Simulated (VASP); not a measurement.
# Si in VASP: a series of runs, part 2 of 2

VASP 6.6.1.

**3. Single point, PBE+D3(BJ)**

This run uses another cell than the first one.

The input, INCAR:

```
SYSTEM = Si
PREC = Accurate ; ENCUT = 400
EDIFF = 1E-6 ; ISMEAR = 0
SIGMA = 0.1 ; LREAL = .False.
LASPH = .True. ; NELM = 120
ALGO = Normal ; ISIF = 2
LWAVE = .False. ; LCHARG = .False.
LDIPOL = .True. ; IDIPOL = 3
DIPOL = 0.5 0.5 0.500 ; GGA = PE
IVDW = 12 ; NBANDS = 11
GGA_COMPAT = .False. ; NELMDL = -8
```

The input, KPOINTS:

```
regular mesh
0
Gamma
  15 15 1
  0 0 0
```

The input, POSCAR:

```
Si
1.0
    3.6690000000      0.0000000000      0.0000000000
   -1.8345000000      3.1774472065      0.0000000000
    0.0000000000      0.0000000000     28.0000000000
Si
2
Direct
    0.3333333333      0.6666666667      0.5051071429
    0.6666666667      0.3333333333      0.4948928571
```

Potentials or basis: VASP PAW PBE potentials, release 64 (Si).

Run with:

```
cat potpaw_PBE.64/Si/POTCAR > POTCAR
mpirun -np 1 vasp_std > vasp.out
```

OUTCAR:

```text
SYSTEM = Si
   PREC = Accurate
   ENCUT = 400
   EDIFF = 1E-6
   ISMEAR = 0
   LREAL = .False.
   LASPH = .True.
   NELM = 120
   ISIF = 2
   GGA = PE
   IVDW = 12
   NELMDL = -8
 IVDW          = 12

 ion  position               nearest neighbor table
   1  0.333  0.667  0.505-   2 2.14   2 2.14   2 2.14
   2  0.667  0.333  0.495-   1 2.14   1 2.14   1 2.14

  LATTYP: Found a hexagonal cell.
 ALAT       =     3.6690000000
 C/A-ratio  =     7.6315072227

  Lattice vectors:

 A1 = (   3.6690000000,   0.0000000000,   0.0000000000)
 A2 = (  -1.8345000000,   3.1774472065,   0.0000000000)
 A3 = (   0.0000000000,   0.0000000000,  28.0000000000)

Analysis of symmetry for initial positions (statically):
=====================================================================
 Subroutine PRICEL returns:
 Original cell was already a primitive cell.

 Routine SETGRP: Setting up the symmetry group for a
 hexagonal supercell.

 Subroutine GETGRP returns: Found 12 space group operations
 (whereof 12 operations were pure point group operations)
 out of a pool of 24 trial point group operations.

The static configuration has the point symmetry D_3d.

Analysis of symmetry for dynamics (positions and initial velocities):
[... 181 lines left out ...]
     11       1.7301      0.00000
[... 309 lines left out ...]
 k-point    24 :       0.4000    0.2000    0.0000
  band No.  band energies     occupation
      1     -12.1772      2.00000
      2     -10.9462      2.00000
      3      -7.7567      2.00000
      4      -3.9135      2.00000
      5      -2.6645      0.00000
      6       0.4475      0.00000
      7       1.3607      0.00000
      8       3.1554      0.00000
      9       3.6023      0.00000
     10       5.0835      0.00000
     11       5.2291      0.00000

 [... further k-points ...]

------------------------ aborting loop because EDIFF is reached ----------------------------------------

 vacuum level on the upper side and lower side of the slab       (xc-potential included)        -0.015        -0.015

 Edisp (eV)   -0.41683

 E8    (eV) :    -0.1856

  FORCE on cell =-STRESS in cart. coord.  units (eV):
  Direction    XX          YY          ZZ          XY          YZ          ZX
  --------------------------------------------------------------------------------------
  -------------------------------------------------------------------------------------
  Total       6.07927     6.07927     0.16356     0.00000     0.00000     0.00000
  in kB      29.83859    29.83859     0.80280     0.00000     0.00000     0.00000
  external pressure =       20.16 kB  Pullay stress =        0.00 kB

 VOLUME and BASIS-vectors are now :
 -----------------------------------------------------------------------------
  energy-cutoff  :      400.00
  volume of cell :      326.43
      direct lattice vectors                 reciprocal lattice vectors
     3.669000000  0.000000000  0.000000000     0.272553829  0.157359027  0.000000000
    -1.834500000  3.177447207  0.000000000     0.000000000  0.314718054  0.000000000
     0.000000000  0.000000000 28.000000000     0.000000000  0.000000000  0.035714286

 POSITION                                       TOTAL-FORCE (eV/Angst)
 -----------------------------------------------------------------------------------
     -0.00000      2.11830     14.14300         0.000000     -0.000000      0.589937
      1.83450      1.05915     13.85700        -0.000000      0.000000     -0.589937
 -----------------------------------------------------------------------------------
    total drift:                                0.000000     -0.000000     -0.000000

  FREE ENERGIE OF THE ION-ELECTRON SYSTEM (eV)
  ---------------------------------------------------
  free  energy   TOTEN  =        -9.6199711250 eV

  energy  without entropy=       -9.6189681213  energy(sigma->0) =       -9.61946962

 vacuum level on the upper side and lower side of the slab         1.262         1.262
```

stdout:

```text
POSCAR found type information on POSCAR Si
 POSCAR found :  1 types and       2 ions
 scaLAPACK will be used
 LDA part: xc-table for (Slater+PW92), standard interpolation
 POSCAR, INCAR and KPOINTS ok, starting setup
 FFT: planning ... GRIDC
 FFT: planning ... GRID_SOFT
 FFT: planning ... GRID
 WAVECAR not read
 entering main loop
```

Wall time 73 s (1 thread of Intel Xeon (Emerald Rapids), shared host); peak memory 0.34 GiB.

Results:

- Free energy: -9.6200 eV
- Largest force: 0.590 eV/Å
- Band gap on the k mesh: zero (filled and empty bands touch)
- Dispersion energy per atom: -0.208 eV

Forces in eV/Å, atoms in the order of the input:
```
Si   0.000  0.000  0.590
Si   0.000  0.000 -0.590
```

Levels at points of the mesh, in eV from the Fermi level:
| k point | band 2 | band 3 | band 4 | band 5 | band 6 | band 7 |
| --- | --- | --- | --- | --- | --- | --- |
| (0.00, 0.00, 0.00) | -3.59 | -1.37 | -1.37 | 2.67 | 3.00 | 3.00 |

**4. Single point, PBE+D3(BJ)**

This run uses another cell than the first one.

The input, INCAR:

```
SYSTEM = Si
ALGO = Normal ; DIPOL = 0.5 0.5 0.500
EDIFF = 1E-6 ; ENCUT = 400
GGA = PE ; GGA_COMPAT = .False.
IDIPOL = 3 ; ISIF = 2
ISMEAR = 0 ; IVDW = 12
LASPH = .True. ; LCHARG = .False.
LDIPOL = .True. ; LREAL = .False.
LWAVE = .False. ; NBANDS = 11
NELM = 120 ; NELMDL = -8
PREC = Accurate ; SIGMA = 0.1
```

The input, KPOINTS:

```
k-points
0
Gamma
  15 15 1
  0 0 0
```

The input, POSCAR:

```
Si
1.0
    3.9160000000      0.0000000000      0.0000000000
   -1.9580000000      3.3913554812      0.0000000000
    0.0000000000      0.0000000000     28.0000000000
Si
2
Direct
    0.3333333333      0.6666666667      0.5127500000
    0.6666666667      0.3333333333      0.4872500000
```

Run with:

```
cat potpaw_PBE.64/Si/POTCAR > POTCAR
mpirun -np 1 vasp_std > vasp.out
```

Run time: 6 min. Hardware: 1 thread of Intel Xeon 8481C, shared host; peak memory 0.41 GiB.

It converged, with:

```yaml
Free_energy: -9.8093 eV
Largest_force: 0.907 eV/Å
Band_gap_on_the_k_mesh: zero (filled and empty bands touch)
Dispersion_energy_per_atom: -0.184 eV
```

Forces on the atoms (eV/Å):
```
Si   0.000  0.000 -0.907
Si   0.000  0.000  0.907
```

Levels at points of the mesh, in eV from the Fermi level:
| k point | band 1 | band 2 | band 3 | band 4 | band 5 | band 6 | band 7 | band 8 |
| --- | --- | --- | --- | --- | --- | --- | --- | --- |
| (0.00, 0.00, 0.00) | -10.37 | -3.15 | -0.55 | -0.55 | 2.09 | 2.09 | 3.43 | 3.43 |

**5. Single point, PBE+D3(BJ)**

This run uses another cell than the first one.

The input, INCAR:

```
SYSTEM = Si
PREC     = Accurate       ! precision mode
ENCUT    = 400            ! plane-wave cutoff, eV
EDIFF    = 1E-6           ! SCF threshold, eV
ISMEAR   = 0              ! smearing method
SIGMA    = 0.1            ! smearing width, eV
LREAL    = .False.        ! projectors in reciprocal space
LASPH    = .True.         ! aspherical terms in the spheres
NELM     = 120            ! most SCF steps
ALGO     = Normal         ! electronic algorithm
ISIF     = 2              ! what is computed and relaxed
LWAVE    = .False.        ! write WAVECAR
LCHARG   = .False.        ! write CHGCAR
LDIPOL   = .True.       
IDIPOL   = 3            
DIPOL    = 0.5 0.5 0.500
GGA      = PE             ! functional
IVDW     = 12             ! dispersion correction
NBANDS   = 11             ! bands
GGA_COMPAT= .False.      
NELMDL   = -8
```

The input, KPOINTS:

```
regular mesh
0
Gamma
  15 15 1
  0 0 0
```

The input, POSCAR:

```
Si
1.0
    3.7300000000      0.0000000000      0.0000000000
   -1.8650000000      3.2302747561      0.0000000000
    0.0000000000      0.0000000000     28.0000000000
Si
2
Direct
    0.3333333333      0.6666666667      0.5127500000
    0.6666666667      0.3333333333      0.4872500000
```

Run with:

```
cat potpaw_PBE.64/Si/POTCAR > POTCAR
mpirun -np 1 vasp_std > vasp.out
```

Run time: 79 s. Hardware: 1 thread of Intel Xeon (Emerald Rapids), shared host; peak memory 0.34 GiB.

It converged, with:

| Quantity | Value |
| --- | --- |
| Free energy | -9.8515 eV |
| Largest force | 0.496 eV/Å |
| Band gap on the k mesh | zero (filled and empty bands touch) |
| Dispersion energy per atom | -0.202 eV |

Forces in eV/Å, atoms in the order of the input:
```
Si   0.000  0.000 -0.496
Si   0.000  0.000  0.496
```

Levels at points of the mesh, in eV from the Fermi level:
| k point | band 2 | band 3 | band 4 | band 5 | band 6 | band 7 |
| --- | --- | --- | --- | --- | --- | --- |
| (0.00, 0.00, 0.00) | -3.46 | -0.31 | -0.31 | 1.92 | 3.34 | 3.75 |

**6. Single point, PBE+D3(BJ)**

This run uses another cell than the first one.

The input, INCAR:

```
SYSTEM = Si
ALGO = Normal
DIPOL = 0.5 0.5 0.500
EDIFF = 1E-6
ENCUT = 400
GGA = PE
GGA_COMPAT = .False.
IDIPOL = 3
ISIF = 2
ISMEAR = 0
IVDW = 12
LASPH = .True.
LCHARG = .False.
LDIPOL = .True.
LREAL = .False.
LWAVE = .False.
NBANDS = 11
NELM = 120
NELMDL = -8
PREC = Accurate
SIGMA = 0.1
```

The input, KPOINTS:

```
k-points
0
Gamma
  15 15 1
  0 0 0
```

The input, POSCAR:

```
Si
1.0
    4.0400000000      0.0000000000      0.0000000000
   -2.0200000000      3.4987426313      0.0000000000
    0.0000000000      0.0000000000     28.0000000000
Si
2
Direct
    0.3333333333      0.6666666667      0.5076607143
    0.6666666667      0.3333333333      0.4923392857
```

Potentials or basis: VASP PAW PBE potentials, release 64 (Si).

Run with:

```
cat potpaw_PBE.64/Si/POTCAR > POTCAR
mpirun -np 1 vasp_std > vasp.out
```

Run time: 3.5 min. Hardware: 1 thread of Intel Xeon 8481C, shared host; peak memory 0.42 GiB.

The run converged. Its results:

```yaml
Free_energy: -9.7695 eV
Largest_force: 0.135 eV/Å
Band_gap_on_the_k_mesh: zero (filled and empty bands touch)
Dispersion_energy_per_atom: -0.172 eV
```

Forces in eV/Å, atoms in the order of the input:
```
Si   0.000  0.000 -0.135
Si   0.000  0.000  0.135
```

Levels at points of the mesh, in eV from the Fermi level:
| k point | band 1 | band 2 | band 3 | band 4 | band 5 | band 6 | band 7 | band 8 |
| --- | --- | --- | --- | --- | --- | --- | --- | --- |
| (0.00, 0.00, 0.00) | -10.62 | -2.88 | -1.43 | -1.43 | 0.69 | 2.72 | 2.73 | 2.73 |

**7. Overview**

```csv
cell,gap on the mesh (eV),largest force (eV/Å)
"a = 3.978, b = 3.978, c = 28.000 Å, angles 90.0, 90.0, 120.0°, 2 atoms, atomic positions A",none,0.06
"a = 3.669, b = 3.669, c = 28.000 Å, angles 90.0, 90.0, 120.0°, 2 atoms, atomic positions A",none,0.59
"a = 3.916, b = 3.916, c = 28.000 Å, angles 90.0, 90.0, 120.0°, 2 atoms, atomic positions B",none,0.91
"a = 3.730, b = 3.730, c = 28.000 Å, angles 90.0, 90.0, 120.0°, 2 atoms, atomic positions B",none,0.50
"a = 4.040, b = 4.040, c = 28.000 Å, angles 90.0, 90.0, 120.0°, 2 atoms, atomic positions C",none,0.14
```

Alike in all rows: task single point; level PBE+D3(BJ); potentials or basis VASP PAW PBE potentials, release 64 (Si); no spin polarisation; k mesh 15 × 15 × 1; cutoff (eV) 400; smearing gaussian 0.1 eV.

Absolute energies hang on the potentials; compare differences alone.
